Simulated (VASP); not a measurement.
Write the native input for VASP 6.6.1 that does the following.

| Quantity | Value |
| --- | --- |
| Task | single point |
| Functional | PBE |
| Potentials or basis | VASP PAW PBE potentials, release 64 (Mg, Sn_d, P) |
| Cutoff | 520 eV |
| k mesh | 5 × 4 × 4, shifted |
| Occupations | fermi-dirac, width 0.1 eV |
| Spin | no spin polarisation |
| Dipole correction | no |
| Further INCAR settings | ALGO = Normal; EDIFF = 1e-06; NBANDS = 27 |

The structure of MgSnP4 lies in POSCAR:

```
MgSnP4
1.0
   -0.0121400000      0.0281920000      4.1534680000
    4.2472180000     -3.5326160000      2.0399220000
    4.2137120000      3.4784330000     -2.0648260000
Mg Sn P
1 1 4
Direct
    0.9900620000      0.9949620000      0.9894730000
    0.9955140000      0.5028250000      0.4971910000
    0.0072810000      0.7239910000      0.7578240000
    0.0236030000      0.2539030000      0.2686790000
    0.4753620000      0.4719680000      0.5068190000
    0.7175110000      0.7855560000      0.2176950000
```

The input as run:

INCAR

```
SYSTEM = MgSnP4
PREC     = Accurate       ! precision mode
ENCUT    = 520            ! plane-wave cutoff, eV
EDIFF    = 1E-6           ! SCF threshold, eV
ISMEAR   = -1             ! smearing method
SIGMA    = 0.1            ! smearing width, eV
LREAL    = .FALSE.        ! projectors in reciprocal space
LASPH    = .TRUE.         ! aspherical terms in the spheres
NELM     = 120            ! most SCF steps
ALGO     = Normal         ! electronic algorithm
ISIF     = 2              ! what is computed and relaxed
LWAVE    = .FALSE.        ! write WAVECAR
LCHARG   = .FALSE.        ! write CHGCAR
GGA      = PE             ! functional
NBANDS   = 27             ! bands
GGA_COMPAT= .FALSE.
```

KPOINTS

```
Automatic mesh
0
Gamma
  5 4 4
  0 0.5 0.5
```

Potentials or basis: VASP PAW PBE potentials, release 64 (Mg, Sn_d, P).

Launch:

```bash
$ cat potpaw_PBE.64/Mg/POTCAR potpaw_PBE.64/Sn_d/POTCAR potpaw_PBE.64/P/POTCAR > POTCAR
$ mpirun -np 1 vasp_std > vasp.out
```

It gave:

```json
{"Pressure": "56.1 GPa", "Largest force": "17.016 eV/Å", "Band gap on the k mesh": "zero (bands 18 and 19 overlap by 0.48 eV)"}
```

Caveat: the stress differs along the axes, from 36 to 70 GPa; spin-orbit coupling is left out, which moves the levels of the heavy elements; forces of over 1 eV/Å act on the atoms, so gaps and moduli don't describe the material at rest.

Wall time 3.8 min on 1 thread of Intel Xeon 8259CL, on a shared host, peak memory 0.33 GiB.
